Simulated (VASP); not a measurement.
# BiB in VASP: single point with HSE06

Aim: the single point of BiB with HSE06.

Program: VASP 6.6.1. These are calculated values, not measurements. Logs are shortened: lines on timing, memory, paths and dates and some standing lists are left out, and cuts for length are marked.

## (1) The cell of the first run

The cell holds a slab with vacuum, 2 atoms: a = 3.856 Å, b = 3.939 Å, c = 24.600 Å, α = 90.00°, β = 90.00°, γ = 122.13°.

## (2) Single point, HSE06 (shear xy strain -5.0%)

Input file POSCAR:

```
BiB
1.0
    3.8548006547     -0.0963700164      0.0000000000
   -2.0108592097      3.3865403017      0.0000000000
    0.0000000000      0.0000000000     24.6000000000
B Bi
1 1
Direct
    0.3376465283      0.6669578730      0.3234914512
    0.6623534717      0.3330421270      0.3431752155
```

Input file INCAR.step1:

```
  ALGO = Normal
  DIPOL = 0.5 0.5 0.333
  EDIFF = 1E-5
  ENCUT = 420
  GGA = PE
  GGA_COMPAT = F
  IDIPOL = 3
  ISIF = 2
  ISMEAR = 0
  LASPH = T
  LCHARG = F
  LDIPOL = T
  LREAL = F
  LWAVE = T
  NBANDS = 16
  NELM = 120
  NELMDL = -8
  PREC = Accurate
  SIGMA = 0.01
```

Input file INCAR.step2:

```
  ALGO = Normal
  DIPOL = 0.5 0.5 0.333
  EDIFF = 1E-6
  ENCUT = 420
  GGA = PE
  GGA_COMPAT = F
  HFSCREEN = 0.2079
  IDIPOL = 3
  ISIF = 2
  ISMEAR = 0
  ISTART = 1
  LASPH = T
  LCHARG = F
  LDIPOL = T
  LHFCALC = T
  LREAL = F
  LWAVE = F
  NBANDS = 16
  NELM = 120
  PREC = Accurate
  PRECFOCK = Normal
  SIGMA = 0.01
```

Input file KPOINTS:

```
k-points
0
Gamma
  6 6 1
```

Potentials or basis: VASP PAW PBE potentials, release 64 (B, Bi_d).

Command:

```bash
> cat potpaw_PBE.64/B/POTCAR potpaw_PBE.64/Bi_d/POTCAR > POTCAR
> cp INCAR.step1 INCAR
> mpirun -np 1 vasp_std > vasp.out
> cp INCAR.step2 INCAR
> mpirun -np 1 vasp_std > vasp.out
```

OUTCAR:

```text
EDIFF = 1E-6
   ENCUT = 420
   GGA = PE
   HFSCREEN = 0.2079
   ISIF = 2
   ISMEAR = 0
   ISTART = 1
   LASPH = T
   LHFCALC = T
   LREAL = F
   NELM = 120
   PREC = Accurate
   PRECFOCK = Normal

 ion  position               nearest neighbor table
   1  0.338  0.667  0.323-   2 2.26   2 2.28   2 2.30
   2  0.662  0.333  0.343-   1 2.26   1 2.28   1 2.30

  LATTYP: Found a simple monoclinic cell.
 ALAT       =     3.7716495806
 B/A-ratio  =     6.5223450573
 C/A-ratio  =     1.0223656809
 COS(beta)  =    -0.4669407592

  Lattice vectors:

 A1 = (   1.8439414450,   3.2901702853,   0.0000000000)
 A2 = (   0.0000000000,   0.0000000000, -24.6000000000)
 A3 = (  -3.8548006547,   0.0963700164,   0.0000000000)

Analysis of symmetry for initial positions (statically):
=====================================================================
 Subroutine PRICEL returns:
 Original cell was already a primitive cell.

 Routine SETGRP: Setting up the symmetry group for a
 simple monoclinic supercell.

 Subroutine GETGRP returns: Found  1 space group operations
 (whereof  1 operations were pure point group operations)
 out of a pool of  4 trial point group operations.

The static configuration has the point symmetry C_1 .

Analysis of symmetry for dynamics (positions and initial velocities):
=====================================================================
 Subroutine PRICEL returns:
 Original cell was already a primitive cell.

 Routine SETGRP: Setting up the symmetry group for a
 simple monoclinic supercell.

 Subroutine GETGRP returns: Found  1 space group operations
 (whereof  1 operations were pure point group operations)
 out of a pool of  4 trial point group operations.

The dynamic configuration has the point symmetry C_1 .

 Subroutine INISYM returns: Found  1 space group operations
 (whereof  1 operations are pure point group operations),
 and found     1 'primitive' translations

----------------------------------------------------------------------------------------

                                     Primitive cell

  volume of cell :     316.3720

  direct lattice vectors                    reciprocal lattice vectors
     3.854800655 -0.096370016  0.000000000     0.263325724  0.156357495  0.000000000
    -2.010859210  3.386540302  0.000000000     0.007493401  0.299736039  0.000000000
     0.000000000  0.000000000 24.600000000     0.000000000  0.000000000  0.040650407

  length of vectors
     3.856005092  3.938554300 24.600000000     0.306248434  0.299829691  0.040650407

  position of ions in fractional coordinates (direct lattice)
     0.337646528  0.666957873  0.323491451
     0.662353472  0.333042127  0.343175215

  ion indices of the primitive-cell ions
   primitive index   ion index
                 1           1
                 2           2

----------------------------------------------------------------------------------------

 KPOINTS: k-points

Automatic generation of k-mesh.
 Grid dimensions read from file:
 generate k-points for:    6    6    1

 Generating k-lattice:

  Cartesian coordinates                     Fractional coordinates (reciprocal lattice)
     0.043887621  0.026059582  0.000000000     0.166666667  0.000000000  0.000000000
     0.001248900  0.049956006  0.000000000     0.000000000  0.166666667  0.000000000
     0.000000000  0.000000000  0.040650407     0.000000000  0.000000000  1.000000000

  Length of vectors
     0.051041406  0.049971615  0.040650407

  Shift w.r.t. Gamma in fractional coordinates (k-lattice)
     0.000000000  0.000000000  0.000000000

 Subroutine IBZKPT returns following result:
 ===========================================

 Found     20 irreducible k-points:

 Following reciprocal coordinates:
            Coordinates               Weight
  0.000000  0.000000  0.000000      1.000000
  0.166667  0.000000  0.000000      2.000000
  0.333333 -0.000000  0.000000      2.000000
  0.500000  0.000000  0.000000      1.000000
  0.000000  0.166667  0.000000      2.000000
  0.166667  0.166667  0.000000      2.000000
[... 12 lines left out ...]
  0.333333  0.500000  0.000000      2.000000
  0.500000  0.500000  0.000000      1.000000
   k-points           NKPTS =     20   k-points in BZ     NKDIM =     36   number of bands    NBANDS=     16
   number of dos      NEDOS =    301   number of ions     NIONS =      2
   total plane-waves  NPLWV = 131712
   dimension x,y,z NGX =    28 NGY =   28 NGZ =  168
   dimension x,y,z NGXF=    56 NGYF=   56 NGZF=  336
   ions per type =               1   1
   NGX,Y,Z   is equivalent  to a cutoff of  12.07, 11.82, 11.35 a.u.
   NGXF,Y,Z  is equivalent  to a cutoff of  24.14, 23.64, 22.71 a.u.
 SYSTEM =  unknown system
   PREC   = accura    normal or accurate (medium, high low for compatibility)
   ISTART =      1    job   : 0-new  1-cont  2-samecut
   ICHARG =      0    charge: 1-file 2-atom 10-const
   ISPIN  =      1    spin polarized calculation?
   LNONCOLLINEAR =      F non collinear calculations
   LSORBIT =      F    spin-orbit coupling
   LASPH  =      T    aspherical Exc in radial PAW
   ENCUT  =  420.0 eV  30.87 Ry    5.56 a.u.   6.44  6.58 41.11*2*pi/ulx,y,z
   NELM   =    120;   NELMIN=  2; NELMDL=  0     # of ELM steps
   EDIFF  = 0.1E-05   stopping-criterion for ELM
   LREAL  =      F    real-space projection
   EDIFFG = 0.1E-04   stopping-criterion for IOM
   NSW    =      0    number of steps for IOM
   IBRION =     -1    ionic relax: 0-MD 1-quasi-New 2-CG
   NFREE  =      0    steps in history (QN), initial steepest desc. (CG)
   ISIF   =      2    stress and relaxation
   ISYM   =      3    0-nonsym 1-usesym 2-fastsym
   POTIM  = 0.5000    time-step for ionic-motion
   TEBEG  =    0.0;   TEEND  =   0.0 temperature during run
   PSTRESS=    0.0 pullay stress
   NELECT =      18.0000    total number of electrons
   NUPDOWN=      -1.0000    fix difference up-down
   EMIN   =  10.00;   EMAX   =-10.00  energy-range for DOS
   EFERMI =   0.00;   METHOD = LEGACY
   ISMEAR =     0;   SIGMA  =   0.01  broadening in eV -4-tet -1-fermi 0-gaus
   EFERMI_NEDOS =   21; number of points for ismear=-14 and -15
   IALGO  =     38    algorithm
   IMIX   =      1    mixing-type and parameters
     AMIX     =   0.40;   BMIX     =  1.00
     AMIX_MAG =   1.60;   BMIX_MAG =  1.00
  volume/ion in A,a.u.               =     158.19      1067.49
  Fermi-wavevector in a.u.,A,eV,Ry     =   0.629651  1.189867  5.394165  0.396460
  Thomas-Fermi vector in A             =   1.692013
   LORBIT       =      0    0 simple, 1 ext, 2 COOP (PROOUT), +10 PAW based schemes
   GGA     = PE    functional components
   LHFCALC =     T    Hartree Fock is set to
   PRECFOCK=normal    Normal, Fast or Accurate (Low or Medium for compatibility)
   ENCUT4O =  -1.0   cutoff for four orbital integrals eV
   NKREDX  =     1    reduce k-point grid by
   NKREDY  =     1    reduce k-point grid by
   NKREDZ  =     1    reduce k-point grid by
   AEXX    =    0.2500 exact exchange contribution
   HFSCREEN=    0.2079 screening length (either q_TF or 0.3 A-1)
   HFSCREENC=   0.2079 screening length for correlation (either q_TF or 0.3 A-1)
   ENCUTFOCK=  -1.0 apply spherical cutoff to Coloumb kernel
   IVDW    =     0    specifies the selected vdW correction
   LEPSILON=     F    determine dielectric tensor
   LRPA    =     F    only Hartree local field effects (RPA)
 non-spin polarized calculation
 Gauss-broadening in eV      SIGMA  =   0.01
  energy-cutoff  :      420.00
  volume of cell :      316.37
 maximum number of plane-waves:      6221
 NGX is ok and might be reduce to    28
  NGX = 20; NGY = 20; NGZ =128

 number of electron      18.0000003 magnetization

 dipolmoment           0.000000      0.000000     -0.035958 electrons x Angstroem

 Free energy of the ion-electron system (eV)
  ---------------------------------------------------
  ext. energy  EPLUGINS =         0.00000000
  ---------------------------------------------------
  free energy    TOTEN  =        -9.42707087 eV

  energy without entropy =       -9.42707087  energy(sigma->0) =       -9.42707087

 E-fermi :  -3.3626     XC(G=0):  -1.6434

 val. band max:       -3.4124344569   @ k =   0.3333   0.3333   0.0000
 cond. band min:      -2.5431988194   @ k =   0.3333   0.3333   0.0000
 fundamental gap:      0.8692356375
 Fermi energy:        -3.3626499871

 k-point     1 :       0.0000    0.0000    0.0000
  band No.  band energies     occupation
      1     -27.8149      2.00000
      2     -27.8040      2.00000
      3     -27.7880      2.00000
      4     -27.6873      2.00000
      5     -27.6840      2.00000
      6     -17.3611      2.00000
[... 8 lines left out ...]
     15       2.0494      0.00000
     16       2.1176      0.00000

 k-point     2 :       0.1667    0.0000    0.0000
  band No.  band energies     occupation
      1     -27.8090      2.00000
      2     -27.7899      2.00000
      3     -27.7741      2.00000
      4     -27.6952      2.00000
      5     -27.6843      2.00000
      6     -16.9936      2.00000
[... 8 lines left out ...]
     15       2.3703      0.00000
     16       2.5241      0.00000

 k-point     3 :       0.3333   -0.0000    0.0000
  band No.  band energies     occupation
      1     -27.8210      2.00000
      2     -27.7490      2.00000
      3     -27.7433      2.00000
      4     -27.7082      2.00000
      5     -27.6793      2.00000
      6     -15.9736      2.00000
[... 8 lines left out ...]
     15       3.6017      0.00000
     16       3.7820      0.00000
[... 286 lines left out ...]
 k-point    19 :       0.3333    0.5000    0.0000
  band No.  band energies     occupation
      1     -27.8101      2.00000
      2     -27.7515      2.00000
      3     -27.7278      2.00000
      4     -27.7026      2.00000
      5     -27.6922      2.00000
      6     -15.4379      2.00000
[... 8 lines left out ...]
     15       3.9719      0.00000
     16       4.4537      0.00000

 k-point    20 :       0.5000    0.5000    0.0000
  band No.  band energies     occupation
      1     -27.8326      2.00000
      2     -27.7378      2.00000
      3     -27.7276      2.00000
      4     -27.7046      2.00000
      5     -27.6826      2.00000
      6     -15.3953      2.00000
[... 8 lines left out ...]
     15       4.4371      0.00000
     16       4.6359      0.00000

------------------------ aborting loop because EDIFF is reached ----------------------------------------

 vacuum level on the upper side and lower side of the slab       (xc-potential included)        -0.246         0.248

  FORCE on cell =-STRESS in cart. coord.  units (eV):
  Direction    XX          YY          ZZ          XY          YZ          ZX
  --------------------------------------------------------------------------------------
  -------------------------------------------------------------------------------------
  Total       -0.4678329     -0.3603500     -0.0190114      1.0132854     -0.0001469      0.0202588
  in kB       -2.3692086     -1.8248913     -0.0962778      5.1314997     -0.0007438      0.1025950
  external PRESSURE =      -1.4301259 kB  Pullay stress =       0.0000000 kB

 VOLUME and BASIS-vectors are now :
 -----------------------------------------------------------------------------
  energy-cutoff  :      420.00
  volume of cell :      316.37
      direct lattice vectors                 reciprocal lattice vectors
     3.854800655 -0.096370016  0.000000000     0.263325724  0.156357495  0.000000000
    -2.010859210  3.386540302  0.000000000     0.007493401  0.299736039  0.000000000
     0.000000000  0.000000000 24.600000000     0.000000000  0.000000000  0.040650407

 POSITION                                       TOTAL-FORCE (eV/Angst)
 -----------------------------------------------------------------------------------
     -0.03960      2.22614      7.95789        -0.041876      0.000457      0.016831
      1.88354      1.06403      8.44211         0.041876     -0.000457     -0.016831
 -----------------------------------------------------------------------------------
    total drift:                                0.000394      0.000539      0.001544

  FREE ENERGIE OF THE ION-ELECTRON SYSTEM (eV)
  ---------------------------------------------------
  free  energy   TOTEN  =        -9.4270708687 eV

  energy  without entropy=       -9.4270708687  energy(sigma->0) =       -9.42707087

 vacuum level on the upper side and lower side of the slab         1.195         1.698
```

Wall time 75 min (1 thread of Intel Xeon 8259CL, shared host); peak memory 0.51 GiB.

What came out:

```
Free energy            : -9.4271 eV
Largest force          : 0.045 eV/Å
Band gap on the k mesh : 0.87 eV
```

Forces on the atoms (eV/Å):
```
B   -0.042  0.000  0.017
Bi   0.042  0.000 -0.017
```

Levels at points of the mesh, in eV from the valence-band top:
| k point | band 5 | band 6 | band 7 | band 8 | band 9 | band 10 | band 11 | band 12 | band 13 | band 14 |
| --- | --- | --- | --- | --- | --- | --- | --- | --- | --- | --- |
| (0.00, 0.00, 0.00) | -24.27 | -13.95 | -3.67 | -0.88 | -0.43 | 1.47 | 3.22 | 4.68 | 4.82 | 5.34 |
| (0.50, 0.00, 0.00) | -24.26 | -11.68 | -7.94 | -3.02 | -0.95 | 1.55 | 2.13 | 6.49 | 7.17 | 7.90 |
| (0.00, 0.50, 0.00) | -24.26 | -11.83 | -7.99 | -2.72 | -1.02 | 1.49 | 2.56 | 6.44 | 7.02 | 7.85 |
| (0.50, 0.50, 0.00) | -24.27 | -11.98 | -8.03 | -2.41 | -1.13 | 1.43 | 3.01 | 6.37 | 6.88 | 7.77 |

Caveat: the cell differs from its parent crystal (shear xy strain -5.0%); the PAW data sets were made with another functional, which shifts forces and pressure a little; spin-orbit coupling is left out, which moves the levels of the heavy elements.
